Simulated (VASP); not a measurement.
The system is GeW.

```
CELL_PARAMETERS angstrom
0.00000 2.60000 2.60000
2.60000 0.00000 2.60000
2.60000 2.60000 0.00000
ATOMIC_POSITIONS crystal
W 0.00000 0.00000 0.00000
Ge 0.50000 0.50000 0.50000
```

```yaml
Program: VASP 6.6.1
Task: relaxation of cell and atoms
Functional: PBEsol
Potentials_or_basis: VASP PAW PBE potentials, release 64 (W_sv, Ge_d)
Cutoff: 500 eV
k_mesh: 14 × 14 × 14
Occupations: gaussian, width 0.05 eV
Spin: no spin polarisation
```

At the start: pressure -9.7 GPa; volume 17.58 Å³/atom.

Problem. How do energy, volume and symmetry change on relaxing?

Solution. Over 4 steps the energy falls by 31.5 meV/atom and the volume is 16.59 Å³/atom (-5.6 %); space group Fm-3m (No. 225, to 0.1 Å) before and after.

The path:
| step | energy change (eV) | largest force (eV/Å) | pressure (GPa) | volume (Å³) |
| --- | --- | --- | --- | --- |
| 1 | 0.0000 | 0.0000 | -9.67 | 35.15 |
| 2 | 0.1472 | 0.0000 | 23.47 | 30.03 |
| 3 | -0.0630 | 0.0000 | -0.30 | 33.22 |
| 4 | -0.0631 | 0.0000 | -0.07 | 33.18 |

Final structure:
```yaml
crystal:
  lattice:
    - [0.00000, 2.55039, 2.55039]
    - [2.55039, 0.00000, 2.55039]
    - [2.55039, 2.55039, 0.00000]
  atoms:
    - { symbol: W, position: [0.00000, 0.00000, 0.00000] }
    - { symbol: Ge, position: [0.50000, 0.50000, 0.50000] }
```

Caveat: the PAW data sets were made with another functional, which shifts forces and pressure a little.

Time and hardware: the PBEsol cell relaxation behind this (2 atoms in its input) took 2.8 min of wall time on one MPI rank of Intel Xeon (Emerald Rapids). Launch command: `mpirun -np 1 vasp_std > vasp.out`. The host was shared with other jobs.
